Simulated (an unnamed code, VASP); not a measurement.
## HfZr3S8 in VASP and in the unnamed code

The input INCAR:

```
ALGO = Normal
EDIFF = 1E-6
ENCUT = 500
GGA = PE
GGA_COMPAT = F
ISIF = 2
ISMEAR = 0
LASPH = T
LCHARG = F
LREAL = F
LWAVE = F
NBANDS = 59
NELM = 120
PREC = Accurate
SIGMA = 0.1
```

The input KPOINTS:

```
k-points
0
Gamma
  3 3 4
```

Contents of POSCAR:

```
HfZr3S8
1.0
    7.1127905000      0.0000000000      0.0000000000
   -3.5563952500      6.1598572600      0.0000000000
    0.0000000000      0.0000000000      5.9170221600
Zr Hf S
3 1 8
Direct
    0.0000000000      0.5000000000      0.0000000000
    0.5000000000      0.5000000000      0.0000000000
    0.5000000000      0.0000000000      0.0000000000
    0.0000000000      0.0000000000      0.0000000000
    0.3333333300      0.6666666700      0.7639520800
    0.3333333300      0.1666666700      0.7639520800
    0.8333333300      0.6666666700      0.7639520800
    0.8333333300      0.1666666700      0.7639520800
    0.1666666700      0.8333333300      0.2360479200
    0.1666666700      0.3333333300      0.2360479200
    0.6666666700      0.8333333300      0.2360479200
    0.6666666700      0.3333333300      0.2360479200
```

Input for the unnamed code:

```yaml
crystal:
  lattice:
    - [7.1127905, 0.0, 0.0]
    - [-3.55639525, 6.15985726, 0.0]
    - [0.0, 0.0, 5.91702216]
  atoms:
    - { symbol: Zr, position: [0.0, 0.5, 0.0] }
    - { symbol: Zr, position: [0.5, 0.5, 0.0] }
    - { symbol: Zr, position: [0.5, 0.0, 0.0] }
    - { symbol: Hf, position: [0.0, 0.0, 0.0] }
    - { symbol: S, position: [0.33333333, 0.66666667, 0.76395208] }
    - { symbol: S, position: [0.33333333, 0.16666667, 0.76395208] }
    - { symbol: S, position: [0.83333333, 0.66666667, 0.76395208] }
    - { symbol: S, position: [0.83333333, 0.16666667, 0.76395208] }
    - { symbol: S, position: [0.16666667, 0.83333333, 0.23604792] }
    - { symbol: S, position: [0.16666667, 0.33333333, 0.23604792] }
    - { symbol: S, position: [0.66666667, 0.83333333, 0.23604792] }
    - { symbol: S, position: [0.66666667, 0.33333333, 0.23604792] }
basis:
  ecutwfc: 420
kpoints:
  mp_grid: { grid: [3, 3, 4] }
hamiltonian:
  xc: pbe
scf:
  occupations: { method: gaussian, width: 0.1 }
  lower_state_search: "off"
output:
  forces: true
  stress: true
  eigenvalues: true
```

Alike in both runs: task single point; functional PBE; k mesh 3 × 3 × 4; occupations gaussian, width 0.1 eV; no spin polarisation.

```csv
,VASP,unnamed code
version,VASP 6.6.1,unnamed code
potentials or method,"VASP PAW PBE potentials, release 64 (Zr_sv, Hf_pv, S)","scalar-relativistic, plane waves, PAW"
plane-wave cutoff (eV),500,420
valence electrons in the cell,94,110
```

|  | VASP | unnamed code | unnamed code less VASP |
| --- | --- | --- | --- |
| gap on the k mesh at the Fermi level (eV) | 0.96 | 0.95 | -0.005 |
| least direct gap on the mesh (eV) | 1.06 | 1.05 | -0.005 |
| pressure (GPa) | 11.2 | 11.4 | +0.16 |
| traceless stress, the component that is largest in VASP (GPa) | -1.01 | -1.05 | -0.042 |
| rms of the force components (eV/Å) | 0.620 | 0.623 | +0.0030 |

Atom by atom the forces differ by 0.015 eV/Å (rms over components). VASP's potentials hold 94 valence electrons a cell and the unnamed code's 110, so a difference there can come from the potentials and not from the codes.

Spin-orbit coupling is off throughout.

Time and hardware:

- unnamed code: 13 s of wall time on 1 thread of an Intel Xeon Platinum 8259CL (Skylake/Cascade Lake), started by `dft run input.yaml --threads 1 --pin off --max-ram 2560MiB --backend cpu --events-out ev --progress --plain --runs-dir out`.

Each time is that of a single run on a host shared with other jobs, which can slow it. A run may also have computed things that aren't shown. The unnamed code was a development build. These times show the scale of the cost.
